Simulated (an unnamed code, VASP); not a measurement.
One calculation of SiGe2N4, two programs

```
Si Ge N
1.0
     7.93201    0.00000    0.01404
     0.00000    3.01850    0.00000
    -3.95383    0.00000    6.80812
Si Ge N
2 4 8
Direct
  0.40893 0.25000 0.17465
  0.59107 0.75000 0.82535
  0.17738 0.75000 0.77211
  0.23721 0.75000 0.40467
  0.76279 0.25000 0.59533
  0.82262 0.25000 0.22789
  0.65818 0.25000 0.32857
  0.34182 0.75000 0.67143
  0.30564 0.25000 0.32314
  0.34005 0.75000 0.04164
  0.97148 0.75000 0.30014
  0.02852 0.25000 0.69986
  0.69436 0.75000 0.67686
  0.65995 0.25000 0.95836
```

Alike in both runs: task single point; functional PBE0; k mesh 2 × 6 × 2; no spin polarisation.

|  | VASP | unnamed code |
| --- | --- | --- |
| version | VASP 6.6.1 | unnamed code |
| potentials or method | VASP PAW PBE potentials, release 64 (Si, Ge_d, N) | plane waves, PAW |
| plane-wave cutoff (eV) | 520 | 420 |
| occupations | gaussian, width 0.01 eV | fixed |
| valence electrons in the cell | 104 | 104 |

|  | VASP | unnamed code | unnamed code less VASP |
| --- | --- | --- | --- |
| gap on the k mesh at the Fermi level (eV) | 5.29 | 5.24 | -0.046 |
| pressure (GPa) | -1.5 | -0.8 | +0.68 |
| rms of the force components (eV/Å) | 0.033 | 0.025 | -0.0078 |

The unnamed code's warnings: stress exchange threshold loose, stress scf threshold loose.

The k mesh is coarse, so the values compare programs but aren't converged.

Run times:

|  | VASP | unnamed code |
| --- | --- | --- |
| wall time | not given | 55 s |
| run on | 8 cores (one MPI rank each) | 2 threads |
| processor | Intel Xeon 6975P-C (Granite Rapids) | AMD EPYC 7R13 (Zen 3) |
| GPUs | none | 1 NVIDIA H100 GPU |
| launch command | `mpirun -np 8 vasp_std > vasp.out` | not recorded |

Each run was timed once on a host shared with other jobs, which can slow it. A time includes anything else that the run computed. The unnamed code was a development build. These times show the scale of the cost.
